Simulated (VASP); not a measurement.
# GaN (P6_3mc) in VASP: single point with r2SCAN

Aim: the single point of GaN with r2SCAN.

All numbers are computed with VASP 6.6.1; they aren't measurements. Logs are shortened: lines on timing, memory, paths and dates and some standing lists are left out, and cuts for length are marked.

## 1. The cell of the first run

Symmetry: P6_3mc, No. 186, hexagonal system. The conventional cell has a = 3.183 Å, b = 3.183 Å, c = 5.184 Å, α = 90.00°, β = 90.00°, γ = 120.00°. Ga (site symmetry 3m) has 4 N at 1.95 Å within 2.6 Å. N (site symmetry 3m) has 4 Ga at 1.95 Å within 2.6 Å.

## 2. Single point, r2SCAN

File POSCAR:

```
GaN
1.0
    3.1830969030      0.0000000000      0.0000000000
   -1.5915484515      2.7566427807      0.0000000000
    0.0000000000      0.0000000000      5.1835829206
Ga N
2 2
Direct
    0.6666666667      0.3333333333      0.4991072756
    0.3333333333      0.6666666667      0.9991072756
    0.6666666667      0.3333333333      0.8758927244
    0.3333333333      0.6666666667      0.3758927244
```

File INCAR.step1:

```
SYSTEM = GaN
PREC     = Accurate       ! precision mode
ENCUT    = 520            ! plane-wave cutoff, eV
ISMEAR   = 0              ! smearing method
SIGMA    = 0.02           ! smearing width, eV
LREAL    = .False.        ! projectors in reciprocal space
LASPH    = .True.         ! aspherical terms in the spheres
NELM     = 80             ! most SCF steps
NBANDS   = 26             ! bands
GGA      = PE             ! functional
ALGO     = Normal         ! electronic algorithm
EDIFF    = 1E-4           ! SCF threshold, eV
LWAVE    = .True.         ! write WAVECAR
LCHARG   = .False.        ! write CHGCAR
```

File INCAR.step2:

```
SYSTEM = GaN
PREC     = Accurate       ! precision mode
ENCUT    = 520            ! plane-wave cutoff, eV
EDIFF    = 1E-7           ! SCF threshold, eV
ISMEAR   = 0              ! smearing method
SIGMA    = 0.02           ! smearing width, eV
LREAL    = .False.        ! projectors in reciprocal space
LASPH    = .True.         ! aspherical terms in the spheres
NELM     = 80             ! most SCF steps
ALGO     = Normal         ! electronic algorithm
ISIF     = 2              ! what is computed and relaxed
LWAVE    = .False.        ! write WAVECAR
LCHARG   = .False.        ! write CHGCAR
METAGGA  = R2SCAN         ! meta-GGA
LMIXTAU  = .True.       
NBANDS   = 26             ! bands
ISTART   = 1
```

File KPOINTS:

```
regular mesh
0
Gamma
  12 12 6
  0 0 0
```

Potentials or basis: VASP PAW PBE potentials, release 64 (Ga_d, N).

On the command line:

```
$ cat potpaw_PBE.64/Ga_d/POTCAR potpaw_PBE.64/N/POTCAR > POTCAR
$ cp INCAR.step1 INCAR
$ mpirun -np 1 vasp_std > vasp.out
$ cp INCAR.step2 INCAR
$ mpirun -np 1 vasp_std > vasp.out
```

OUTCAR:

```text
SYSTEM = GaN
   PREC = Accurate
   ENCUT = 520
   EDIFF = 1E-7
   ISMEAR = 0
   LREAL = .False.
   LASPH = .True.
   NELM = 80
   ISIF = 2
   METAGGA = R2SCAN
   ISTART = 1

 ion  position               nearest neighbor table
   1  0.667  0.333  0.499-   4 1.95   4 1.95   4 1.95   3 1.95
   2  0.333  0.667  0.999-   3 1.95   3 1.95   3 1.95   4 1.95
   3  0.667  0.333  0.876-   2 1.95   2 1.95   2 1.95   1 1.95
   4  0.333  0.667  0.376-   1 1.95   1 1.95   1 1.95   2 1.95

  LATTYP: Found a hexagonal cell.
 ALAT       =     3.1830969030
 C/A-ratio  =     1.6284716044

  Lattice vectors:

 A1 = (   3.1830969030,   0.0000000000,   0.0000000000)
 A2 = (  -1.5915484515,   2.7566427807,   0.0000000000)
 A3 = (   0.0000000000,   0.0000000000,   5.1835829206)

Analysis of symmetry for initial positions (statically):
=====================================================================
 Subroutine PRICEL returns:
 Original cell was already a primitive cell.

 Routine SETGRP: Setting up the symmetry group for a
 hexagonal supercell.

 Subroutine GETGRP returns: Found 12 space group operations
 (whereof  6 operations were pure point group operations)
 out of a pool of 24 trial point group operations.

The static configuration has the point symmetry C_3v.
 The point group associated with its full space group is C_6v.

Analysis of symmetry for dynamics (positions and initial velocities):
=====================================================================
 Subroutine PRICEL returns:
 Original cell was already a primitive cell.

 Routine SETGRP: Setting up the symmetry group for a
 hexagonal supercell.

 Subroutine GETGRP returns: Found 12 space group operations
 (whereof  6 operations were pure point group operations)
 out of a pool of 24 trial point group operations.

The dynamic configuration has the point symmetry C_3v.
 The point group associated with its full space group is C_6v.

 Subroutine INISYM returns: Found 12 space group operations
 (whereof  6 operations are pure point group operations),
 and found     1 'primitive' translations

----------------------------------------------------------------------------------------

                                     Primitive cell

  volume of cell :      45.4842

  direct lattice vectors                    reciprocal lattice vectors
     3.183096903  0.000000000  0.000000000     0.314159459  0.181380048  0.000000000
    -1.591548452  2.756642781  0.000000000     0.000000000  0.362760096  0.000000000
[... 86 lines left out ...]
   LASPH  =      T    aspherical Exc in radial PAW
   ENCUT  =  520.0 eV  38.22 Ry    6.18 a.u.   5.92  5.92  9.64*2*pi/ulx,y,z
   NELM   =     80;   NELMIN=  2; NELMDL=  0     # of ELM steps
   EDIFF  = 0.1E-06   stopping-criterion for ELM
   LREAL  =      F    real-space projection
   EDIFFG = 0.1E-05   stopping-criterion for IOM
   NSW    =      0    number of steps for IOM
   IBRION =     -1    ionic relax: 0-MD 1-quasi-New 2-CG
   NFREE  =      0    steps in history (QN), initial steepest desc. (CG)
   ISIF   =      2    stress and relaxation
   ISYM   =      2    0-nonsym 1-usesym 2-fastsym
   POTIM  = 0.5000    time-step for ionic-motion
   TEBEG  =    0.0;   TEEND  =   0.0 temperature during run
   PSTRESS=    0.0 pullay stress
   NELECT =      36.0000    total number of electrons
   NUPDOWN=      -1.0000    fix difference up-down
   EMIN   =  10.00;   EMAX   =-10.00  energy-range for DOS
   EFERMI =   0.00;   METHOD = LEGACY
   ISMEAR =     0;   SIGMA  =   0.02  broadening in eV -4-tet -1-fermi 0-gaus
   EFERMI_NEDOS =   21; number of points for ismear=-14 and -15
   IALGO  =     38    algorithm
   IMIX   =      4    mixing-type and parameters
     AMIX     =   0.40;   BMIX     =  1.00
     AMIX_MAG =   1.60;   BMIX_MAG =  1.00
  volume/ion in A,a.u.               =      11.37        76.74
  Fermi-wavevector in a.u.,A,eV,Ry     =   1.514336  2.861680 31.201057  2.293213
  Thomas-Fermi vector in A             =   2.624007
   LORBIT       =      0    0 simple, 1 ext, 2 COOP (PROOUT), +10 PAW based schemes
   METAGGA = R2SCAN    functional components
   LHFCALC =     F    Hartree Fock is set to
   AEXX    =    0.0000 exact exchange contribution
   IVDW    =     0    specifies the selected vdW correction
   LEPSILON=     F    determine dielectric tensor
   LRPA    =     F    only Hartree local field effects (RPA)
 non-spin polarized calculation
 Gauss-broadening in eV      SIGMA  =   0.02
  energy-cutoff  :      520.00
  volume of cell :       45.48
 maximum number of plane-waves:      1248
 NGX is ok and might be reduce to    24
   NGX = 11   NGY = 11   NGZ = 19

 number of electron      35.9999993 magnetization

 Free energy of the ion-electron system (eV)
  ---------------------------------------------------
  ext. energy  EPLUGINS =         0.00000000
  ---------------------------------------------------
  free energy    TOTEN  =       -43.82087916 eV

  energy without entropy =      -43.82087916  energy(sigma->0) =      -43.82087916

 E-fermi :   5.2720     XC(G=0): -12.6638

 val. band max:        5.1016408476   @ k =   0.0000   0.0000   0.0000
 cond. band min:       7.4454990951   @ k =   0.0000   0.0000   0.0000
 fundamental gap:      2.3438582475
 Fermi energy:         5.2719854728

 k-point     1 :       0.0000    0.0000    0.0000
  band No.  band energies     occupation
      1     -11.7108      2.00000
      2     -10.7043      2.00000
      3      -8.7270      2.00000
      4      -8.7111      2.00000
      5      -8.7111      2.00000
      6      -8.6426      2.00000
[... 685 lines left out ...]
     25      17.2387      0.00000
     26      19.0315      0.00000

 [... further k-points ...]
[... 5 lines left out ...]
  --------------------------------------------------------------------------------------
  -------------------------------------------------------------------------------------
  Total        0.3227723      0.3227723      0.2858195      0.0000000      0.0000000     -0.0000000
  in kB       11.3696316     11.3696316     10.0679737      0.0000000      0.0000000     -0.0000000
  external PRESSURE =      10.9357457 kB  Pullay stress =       0.0000000 kB

 VOLUME and BASIS-vectors are now :
 -----------------------------------------------------------------------------
  energy-cutoff  :      520.00
  volume of cell :       45.48
      direct lattice vectors                 reciprocal lattice vectors
     3.183096903  0.000000000  0.000000000     0.314159459  0.181380048  0.000000000
    -1.591548452  2.756642781  0.000000000     0.000000000  0.362760096  0.000000000
     0.000000000  0.000000000  5.183582921     0.000000000  0.000000000  0.192916756

 POSITION                                       TOTAL-FORCE (eV/Angst)
 -----------------------------------------------------------------------------------
      1.59155      0.91888      2.58716         0.000000      0.000000      0.005650
     -0.00000      1.83776      5.17896        -0.000000      0.000000      0.005650
      1.59155      0.91888      4.54026        -0.000000      0.000000     -0.005650
     -0.00000      1.83776      1.94847        -0.000000      0.000000     -0.005650
 -----------------------------------------------------------------------------------
    total drift:                                0.000002      0.000004      0.034417

  FREE ENERGIE OF THE ION-ELECTRON SYSTEM (eV)
  ---------------------------------------------------
  free  energy   TOTEN  =       -43.8208791578 eV

  energy  without entropy=      -43.8208791578  energy(sigma->0) =      -43.82087916
```

OUTCAR.step1:

```text
SYSTEM = GaN
   PREC = Accurate
   ENCUT = 520
   ISMEAR = 0
   LREAL = .False.
   LASPH = .True.
   NELM = 80
[... 927 lines left out ...]
     -0.00000      1.83776      5.17896         0.000000     -0.000000      0.005684
      1.59155      0.91888      4.54026        -0.000000      0.000000     -0.005684
     -0.00000      1.83776      1.94847         0.000000      0.000000     -0.005684
 -----------------------------------------------------------------------------------
    total drift:                               -0.000001     -0.000001     -0.000257

  FREE ENERGIE OF THE ION-ELECTRON SYSTEM (eV)
  ---------------------------------------------------
  free  energy   TOTEN  =       -24.2971915859 eV

  energy  without entropy=      -24.2971915859  energy(sigma->0) =      -24.29719159
```

OSZICAR.step1:

```text
N       E                     dE             d eps       ncg     rms          rms(c)
DAV:   1     0.287309621654E+03    0.28731E+03   -0.17731E+04  4274   0.260E+03
DAV:   2     0.902398820502E+01   -0.27829E+03   -0.26296E+03  4368   0.500E+02
DAV:   3    -0.270480527241E+02   -0.36072E+02   -0.35567E+02  4614   0.145E+02
DAV:   4    -0.283026320706E+02   -0.12546E+01   -0.12484E+01  4736   0.291E+01
DAV:   5    -0.283289785277E+02   -0.26346E-01   -0.26321E-01  4856   0.404E+00    0.110E+01
DAV:   6    -0.242176689158E+02    0.41113E+01   -0.10052E+01  6550   0.492E+01    0.306E+00
DAV:   7    -0.243152587441E+02   -0.97590E-01   -0.14172E+00  4156   0.902E+00    0.271E+00
DAV:   8    -0.243102498450E+02    0.50089E-02   -0.14168E-01  6398   0.504E+00    0.768E-01
DAV:   9    -0.242966718551E+02    0.13578E-01   -0.46488E-02  6466   0.366E+00    0.340E-01
DAV:  10    -0.242972357535E+02   -0.56390E-03   -0.40071E-03  4164   0.417E-01    0.657E-02
DAV:  11    -0.242971915859E+02    0.44168E-04   -0.43543E-04  4806   0.395E-01
   1 F= -.24297192E+02 E0= -.24297192E+02  d E =-.180713E-24
```

It took 6 min on 1 thread of AMD EPYC 7R13 (Zen 3), shared host; peak memory 0.19 GiB.

Results:

```yaml
Free_energy: -43.8209 eV
Pressure: 1.1 GPa
Largest_force: 0.006 eV/Å
Band_gap_on_the_k_mesh: 2.34 eV, direct
```

Forces in eV/Å, atoms in the order of the input:
```
Ga   0.000  0.000  0.006
Ga   0.000  0.000  0.006
N    0.000  0.000 -0.006
N    0.000  0.000 -0.006
```

Stress tensor (GPa, compression positive):
```
1.14 0.00 0.00
0.00 1.14 0.00
0.00 0.00 1.01
```

Caveat: the PAW data sets were made with another functional, which shifts forces and pressure a little.
